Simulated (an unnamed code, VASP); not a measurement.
## Two plane-wave programs on Si

File INCAR:

```
PREC = Accurate
ENCUT = 520
EDIFF = 1E-6
ISMEAR = -1
SIGMA = 0.1
LREAL = False
LASPH = True
NELM = 60
ALGO = Normal
ISIF = 2
LWAVE = False
LCHARG = False
GGA = PS
NBANDS = 11
```

File KPOINTS:

```
regular mesh
0
Gamma
  15 15 11
```

File POSCAR:

```
Si
1.0
   -2.4797134503      2.4809111543      1.3670243940
    2.4809111543     -2.4797134503      1.3670243940
    2.4802010858      2.4802010858     -1.3648307969
Si
2
Direct
    0.0000163077      0.9999836923      0.0000000000
    0.7499836923      0.2500163077      0.5000000000
```

Input for the unnamed code:

```yaml
crystal:
  lattice:
    - [-2.4797134503, 2.4809111543, 1.367024394]
    - [2.4809111543, -2.4797134503, 1.367024394]
    - [2.4802010858, 2.4802010858, -1.3648307969]
  atoms:
    - { symbol: Si, position: [1.63077e-05, 0.9999836923, 0.0] }
    - { symbol: Si, position: [0.7499836923, 0.2500163077, 0.5] }
hamiltonian:
  xc: pbesol
  pseudopotentials:
    kind: paw
    paw:
      Si: "pseudopotentials/Si.paw"
basis:
  ecutwfc: 420
  fft_grid_basis: typed
kpoints:
  mp_grid: { grid: [15, 15, 11], shift: [0, 0, 0] }
magnetization:
  spin_polarized: false
scf:
  occupations: { method: fermi_dirac, width: 0.1 }
  lower_state_search: "off"
output:
  stress: true
```

Alike in both runs: task single point; functional PBEsol; k mesh 15 × 15 × 11; occupations fermi-dirac, width 0.1 eV; no spin polarisation.

|  | VASP | unnamed code |
| --- | --- | --- |
| version | VASP 6.6.1 | unnamed code |
| potentials or method | VASP PAW PBE potentials, release 64 (Si) | plane waves (420 eV) with PAW, scalar-relativistic |
| plane-wave cutoff (eV) | 520 | 420 |
| valence electrons in the cell | 8 | 8 |

The unnamed code gave:

```
pressure (GPa)                                                : -10.2
traceless stress, the component that is largest in VASP (GPa) : 0.97
```

**Question.** Which values does VASP return?

**Answer.** Pressure (GPa): -10.1; traceless stress, the component that is largest in VASP (GPa): 0.95.

VASP's potentials were made for PBE, not for PBEsol, and the unnamed code warns of the same on its side.

Cost of the runs:

- unnamed code: 2.1 s of wall time on 2 threads of an AMD EPYC 9R45 (Zen 5), started by `dft run input.yaml --threads 2 --pin off --max-ram 5120MiB --backend cpu --events-out ev --progress --plain --runs-dir out`.

Each time is that of a single run on a host shared with other jobs, which can slow it. A time includes anything else that the run computed. The unnamed code was a development build. These times show the scale of the cost.
